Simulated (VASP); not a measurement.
Wanted: the native input for a VASP 6.6.1 run.

```yaml
Task: single point
Functional: PBE
Potentials_or_basis: VASP PAW PBE potentials, release 64 (Si, Al, C)
Cutoff: 520 eV
k_mesh: 1 × 1 × 1
Occupations: fermi-dirac, width 0.01 eV
Spin: collinear spin
Fixed_moment: 1 μB
Dipole_correction: no
Further_INCAR_settings: LREAL = Auto; ALGO = Normal; EDIFF = 1e-06; NBANDS = 86
```

The structure of AlSi15C15 (a cell with a defect) lies in POSCAR:

```
AlSi15C15
1.0
    6.1879230300      0.0000000560      0.0000000000
   -3.0939615635      5.3588985120      0.0000000000
    0.0000000000      0.0000000000     10.1287833600
Si Al C
15 1 15
Direct
    0.3345177603      0.1680912498      0.9406531307
    0.0028431901      0.0053101852      0.7019092897
   -0.0007492955     -0.0018652187      0.1882069524
    0.3340334347      0.6676950025      0.9394324666
    0.1911931025      0.8058018407      0.4299324877
    0.0005329625      0.5047298551      0.6901131077
   -0.0004475872      0.4950086268      0.1867981826
    0.8339534115      0.1680916308      0.9406510302
    0.6701452894      0.3399310988      0.4406467039
    0.5023842993      0.0043951141      0.6913285482
    0.5002341957      0.0001121706      0.1880303134
    0.8338005295      0.6672246676      0.9389470589
    0.6149820742      0.8058196169      0.4299342603
    0.5045694495      0.5047345526      0.6901143265
    0.4958222699      0.4950094091      0.1867981570
    0.1698361731      0.3393008266      0.4357604445
    0.3364473952      0.1709824198      0.7507578304
    0.1636878924      0.3270089183      0.2367101303
   -0.0007485332     -0.0018706212     -0.0005236956
    0.3352291535      0.6700866887      0.7486043180
    0.1663534965      0.8296893827      0.2470813275
   -0.0094341885      0.5034582273      0.5054370865
    0.0008909951      0.5018365317     -0.0021602042
    0.8349106985      0.1709796822      0.7507552485
    0.6667901366      0.3332166597      0.2495767911
    0.5053389134      0.0103245526      0.5032062074
    0.5003512889      0.0003190612     -0.0003376691
    0.8366492694      0.6729242710      0.7507950643
    0.6637004118      0.8296920570      0.2470810243
    0.5132633762      0.5034743875      0.5054345373
    0.5013213621      0.5018394910     -0.0021612211
```

One way to write it, as run:

INCAR

```
  ALGO = Normal
  EDIFF = 1E-6
  ENCUT = 520
  GGA = PE
  GGA_COMPAT = F
  ISIF = 2
  ISMEAR = -1
  ISPIN = 2
  LASPH = T
  LCHARG = T
  LELF = T
  LORBIT = 11
  LREAL = Auto
  LVHAR = T
  LWAVE = F
  MAGMOM = 0 0.04 0.02 0 0.02 0 0 0 0.02 0 0 0 0.02 0 0 0 0.01 0 0 0.02 0 0.01 0 0.01 0.02 0.03 0 0.01 0 0.01 0
  NBANDS = 86
  NELM = 200
  NUPDOWN = 1.0
  PREC = Accurate
  SIGMA = 0.01
```

KPOINTS

```
k-points
0
Gamma
  1 1 1
```

Potentials or basis: VASP PAW PBE potentials, release 64 (Si, Al, C).

Launch:

```sh
$ cat potpaw_PBE.64/Si/POTCAR potpaw_PBE.64/Al/POTCAR potpaw_PBE.64/C/POTCAR > POTCAR
$ mpirun -np 1 vasp_gam > vasp.out
```

It gave:

```yaml
Pressure: 5.5 GPa
Largest_force: 0.017 eV/Å
Net_moment: 1.00 μB per cell
Site_moments: Si +0.01, +0.06, +0.03, +0.00, +0.02 (each value once); Al -0.00; C +0.01, -0.00, +0.02, +0.00 (each value once) μB
Valence_electrons_inside_the_program's_atomic_spheres: Si 1.65, 1.64, 1.66, 1.67 (each value once); Al 0.82; C 2.58, 2.59, 2.57, 2.56 (each value once)
```

Caveat: the k points lie up to 1.17 Å⁻¹ apart, too coarse for converged energies, forces and pressures; the total moment is fixed, so each spin has its own Fermi level and the state may be an excited one.

Run time: 2.6 min on 1 thread of Intel Xeon 8481C, with other jobs on the host, peak memory 0.55 GiB.
